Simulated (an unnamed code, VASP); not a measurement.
# Two plane-wave programs on Si4Ge

Contents of INCAR:

```
SYSTEM = Si4Ge
PREC = Accurate
ENCUT = 500
EDIFF = 1E-7
ISMEAR = 0
SIGMA = 0.2
LREAL = .FALSE.
LASPH = .TRUE.
NELM = 120
ALGO = Normal
ISIF = 3
LWAVE = .FALSE.
LCHARG = .FALSE.
GGA = PE
IBRION = 2
NSW = 36
EDIFFG = -0.08
GGA_COMPAT = .FALSE.
NELMIN = 4
```

KPOINTS

```
regular mesh
0
G
  4 4 3
  0 0 0
```

Contents of POSCAR:

```
Si4Ge
1.0
    4.4778002000      0.0000000000      0.0000000000
   -2.2389001000      3.8778887300      0.0000000000
    0.0000000000      0.0000000000      5.1149894800
Si Ge
4 1
Direct
    0.5000000000      0.0000000000      0.5000000000
    0.0000000000      0.5000000000      0.5000000000
    0.5000000000      0.5000000000      0.5000000000
    0.0000000000      0.0000000000      0.0000000000
    0.0000000000      0.0000000000      0.5000000000
```

Input for the unnamed code:

```yaml
crystal:
  lattice:
    - [4.4778002, 0.0, 0.0]
    - [-2.2389001, 3.87788873, 0.0]
    - [0.0, 0.0, 5.11498948]
  atoms:
    - { symbol: Si, position: [0.5, 0.0, 0.5] }
    - { symbol: Si, position: [0.0, 0.5, 0.5] }
    - { symbol: Si, position: [0.5, 0.5, 0.5] }
    - { symbol: Si, position: [0.0, 0.0, 0.0] }
    - { symbol: Ge, position: [0.0, 0.0, 0.5] }
basis:
  ecutwfc: 420
kpoints:
  mp_grid: { grid: [4, 4, 3] }
hamiltonian:
  xc: pbe
scf:
  occupations: { method: gaussian, width: 0.2 }
  lower_state_search: "off"
output:
  forces: true
  stress: true
  eigenvalues: true
relax:
  adjacent_minimum: "off"
  f_tol: 0.08
  max_steps: 16
  cell: { stress_tol: 0.8 }
```

Alike in both runs: task relaxation of cell and atoms; functional PBE; k mesh 4 × 4 × 3; occupations gaussian, width 0.2 eV; no spin polarisation.

|  | VASP | unnamed code |
| --- | --- | --- |
| version | VASP 6.6.1 | unnamed code |
| potentials or method | VASP PAW PBE potentials, release 64 (Si, Ge_d), cutoff 500 eV | scalar-relativistic, plane waves, PAW |
| valence electrons in the cell | 30 | 30 |

```csv
,VASP,unnamed code,unnamed code less VASP
"gap on the k mesh at the Fermi level, each at its own relaxed structure (eV)",none,none,-
relaxed volume (Å³/atom),23.77,23.67,-0.097
relaxed cell length with the largest relative difference (Å),5.114,5.072,-0.0425
```

A gap of «none» marks a metal or a gap that the smearing closes.

The k mesh is coarse, so the values compare programs but aren't converged. Noted on VASP's run: the volume moved by over 15 %.

Cost of the runs:

|  | unnamed code | VASP |
| --- | --- | --- |
| wall time | 4 s | not given |
| run on | 1 thread | 1 core |
| processor | AMD EPYC 9R45 (Zen 5) | Intel Xeon 6975P-C (Granite Rapids) |
| launch command | `dft run input.yaml --threads 1 --pin off --max-ram 2560MiB --backend cpu --events-out ev --progress --plain --runs-dir out` | `mpirun -np 1 vasp_std > vasp.out` |

Each run was timed once on a shared host, so it is rough. The unnamed code's time covers its whole relaxation, of 8 steps. The unnamed code was a development build.
